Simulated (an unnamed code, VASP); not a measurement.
One calculation of Mg3BiSb, two programs

```
CELL_PARAMETERS angstrom
4.56948 0.00000 0.00000
-2.28474 3.95729 0.00000
0.00000 0.00000 7.24808
ATOMIC_POSITIONS crystal
Mg 0.00000 0.00000 0.00499
Mg 0.33333 0.66667 0.36437
Mg 0.66667 0.33333 0.62709
Sb 0.66667 0.33333 0.22806
Bi 0.33333 0.66667 0.77549
```

Alike in both runs: task single point; functional r2SCAN; k mesh 6 × 6 × 4; occupations fermi-dirac, width 0.02 eV; no spin polarisation.

|  | VASP | unnamed code |
| --- | --- | --- |
| version | VASP 6.6.1 | unnamed code |
| potentials or method | VASP PAW PBE potentials, release 64 (Mg, Sb, Bi_d) | plane waves, PAW |
| plane-wave cutoff (eV) | 520 | 500 |
| valence electrons in the cell | 26 | 60 |

VASP gave:

| Item | Value |
| --- | --- |
| pressure (GPa) | 1.3 |
| rms of the force components (eV/Å) | 0.029 |

Question: Estimate the unnamed code's values.

Answer: Pressure (GPa): 1.5; rms of the force components (eV/Å): 0.026.

VASP's potentials were made for PBE, not for r2SCAN. Atom by atom the forces differ by 0.008 eV/Å (rms over components). VASP's potentials hold 26 valence electrons a cell and the unnamed code's 60, so a difference there can come from the potentials and not from the codes.

Neither program's run includes spin-orbit coupling.

Time and hardware:

- unnamed code: 10 s of wall time on 2 threads of an Arm Neoverse V1, started by `dft run input.yaml --threads 2 --pin off --max-ram 3686MiB --backend cpu --events-out ev --progress --plain --runs-dir out`.

Each time is that of a single run on a shared host, so it is rough. A time includes anything else that the run computed. The unnamed code was a development build.
